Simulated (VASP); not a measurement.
Runs of VASP 6.6.1 on NiMoIrPdW. The structure is that of space group P3m1 (No. 156), or close to it. The cells are those of the table. 

```tsv
level	cell	gap on the mesh (eV)	pressure (GPa)	moment (μB)	largest force (eV/Å)
PBE	a = 2.789, b = 2.789, c = 22.026 Å, angles 90.0, 90.0, 120.0°, 10 atoms	none	-4.6	0.00	0.21
PBE	a = 2.770, b = 2.770, c = 21.881 Å, angles 90.0, 90.0, 120.0°, 10 atoms	none	0.2	0.00	0.14
revPBE	a = 2.770, b = 2.770, c = 21.881 Å, angles 90.0, 90.0, 120.0°, 10 atoms	none	(a)	0.00	0.16
PBE	a = 2.807, b = 2.807, c = 22.169 Å, angles 90.0, 90.0, 120.0°, 10 atoms	none	-9.1	0.00	0.29
```

Alike in all rows: task single point; potentials or basis VASP PAW PBE potentials, release 64 (Ni, Mo_sv, Pd, Ir, W_sv); spin collinear, ferromagnetic start; k mesh 8 × 8 × 2; cutoff (eV) 520; smearing fermi-dirac 0.05 eV.

Q: Fill in the values left out.

A: (a) 3.3.

Caveats: the moments typed at the start vanished in this run; spin-orbit coupling is left out, which moves the levels of the heavy elements; the cell stands under tension (at least some runs); the cell stands under pressure (at least some runs); the PAW data sets were made with another functional, which shifts forces and pressure a little (at least some runs).

A k mesh can miss the band edges, and the runs leave out spin-orbit coupling on Ir, Mo, Pd, W.

A gap of «none» marks levels without a gap at the run's occupations.

Wall time of the runs with 10 atoms in the input: PBE single point (3 runs), 9.6 to 14 min each on 4 MPI ranks of AMD EPYC 9R45 (Zen 5); revPBE single point, 16 min on 4 MPI ranks of AMD EPYC 7R13 (Zen 3). Launch command: `mpirun -np 4 vasp_std > vasp.out`. This isn't a like-for-like benchmark. The hosts were shared with other jobs, which can slow a run.
